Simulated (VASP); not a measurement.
A run of VASP 6.6.1 is set up as follows.

Contents of INCAR:

```
SYSTEM = CdTe
ALGO = Normal
EDIFF = 1E-6
ENCUT = 500
GGA = PE
GGA_COMPAT = .FALSE.
ISIF = 2
ISMEAR = 0
LASPH = .TRUE.
LCHARG = .FALSE.
LREAL = .FALSE.
LWAVE = .FALSE.
NBANDS = 16
NELM = 120
PREC = Accurate
SIGMA = 0.02
```

KPOINTS

```
k-points
0
G
  10 10 10
  0 0 0
```

The input POSCAR:

```
CdTe
1.0
    0.0000000000      3.2070825929      3.2070825929
    3.2070825929      0.0000000000      3.2070825929
    3.2070825929      3.2070825929      0.0000000000
Cd Te
1 1
Direct
    0.0000000000      0.0000000000      0.0000000000
    0.2500000000      0.2500000000      0.2500000000
```

Potentials or basis: VASP PAW PBE potentials, release 64 (Cd, Te).

Launch:

```bash
$ cat potpaw_PBE.64/Cd/POTCAR potpaw_PBE.64/Te/POTCAR > POTCAR
$ mpirun -np 1 vasp_std > vasp.out
```

Problem. Estimate the band gap on the k mesh.

Solution. 0.87 eV.

Problem. What does it give for the pressure?

Solution. 4.3 GPa.

Caveat: the cell stands under pressure; spin-orbit coupling is left out, which moves the levels of the heavy elements. PBE gaps usually lie below the measured ones, often by a third to a half.

Timing: the PBE single point behind this (2 atoms in its input) took 40 s of wall time on one MPI rank of Intel Xeon (Emerald Rapids). The host was shared with other jobs, which can slow a run.
